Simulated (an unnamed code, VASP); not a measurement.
## Two plane-wave programs on Cl

Contents of INCAR:

```
SYSTEM = Cl
ALGO = Normal ; EDIFF = 1E-7
EDIFFG = -0.04 ; ENCUT = 500
GGA = PE ; GGA_COMPAT = .FALSE.
IBRION = 2 ; ISIF = 3
ISMEAR = 0 ; LASPH = .TRUE.
LCHARG = .FALSE. ; LREAL = .FALSE.
LWAVE = .FALSE. ; NELM = 120
NELMIN = 4 ; NSW = 90
PREC = Accurate ; SIGMA = 0.1
```

KPOINTS

```
k-points
0
G
  8 6 4
  0 0 0
```

The input POSCAR:

```
Cl
1.0
    2.2498388800      0.0000000000      0.0000000000
    0.0000000000      2.7675964500      0.0000000000
    0.0000000000      0.0000000000      5.0112368700
Cl
1
Direct
    0.0000000000      0.0000000000      0.5000000000
```

Input for the unnamed code:

```yaml
crystal:
  lattice:
    - [2.24983888, 0.0, 0.0]
    - [0.0, 2.76759645, 0.0]
    - [0.0, 0.0, 5.01123687]
  atoms:
    - { symbol: Cl, position: [0.0, 0.0, 0.5] }
basis:
  ecutwfc: 420
kpoints:
  mp_grid: { grid: [8, 6, 4] }
hamiltonian:
  xc: pbe
scf:
  occupations: { method: gaussian, width: 0.1 }
  lower_state_search: "off"
output:
  forces: true
  stress: true
  eigenvalues: true
relax:
  adjacent_minimum: "off"
  f_tol: 0.04
  max_steps: 70
  cell: { stress_tol: 0.4 }
```

Alike in both runs: task relaxation of cell and atoms; functional PBE; k mesh 8 × 6 × 4; occupations gaussian, width 0.1 eV; no spin polarisation.

|  | VASP | unnamed code |
| --- | --- | --- |
| version | VASP 6.6.1 | unnamed code |
| potentials or method | VASP PAW PBE potentials, release 64 (Cl) | scalar-relativistic, plane waves, PAW |
| plane-wave cutoff (eV) | 500 | 420 |
| valence electrons in the cell | 7 | 7 |

The unnamed code gave:

| Property | Result |
| --- | --- |
| gap on the k mesh at the Fermi level, each at its own relaxed structure (eV) | none |
| relaxed volume (Å³/atom) | 34.32 |
| relaxed length of the cell vector where the two differ most in proportion (Å) | 4.406 |

**Question.** Estimate VASP's values.

**Answer.** gap on the k mesh at the Fermi level, each at its own relaxed structure (eV): none; relaxed volume (Å³/atom): 38.12; relaxed length of the cell vector where the two differ most in proportion (Å): 4.976.

A gap of «none» marks a metal or a gap that the smearing closes. One of these differences is far larger than is usual between the two programs; its cause wasn't traced.

The k mesh is coarse, so the values compare programs but aren't converged. Noted on VASP's run: the volume moved by over 15 %.

How long it took:

- unnamed code: 9.5 s of wall time on 1 thread of an Intel Xeon at 2.7 GHz, started by `dft run input.yaml --threads 1 --pin off --max-ram 2560MiB --backend cpu --events-out ev --progress --plain --runs-dir out`.

Each run was timed once on a shared host, so it is rough. The unnamed code's time covers its whole relaxation, of 10 steps. The unnamed code was a development build. These times show the scale of the cost.
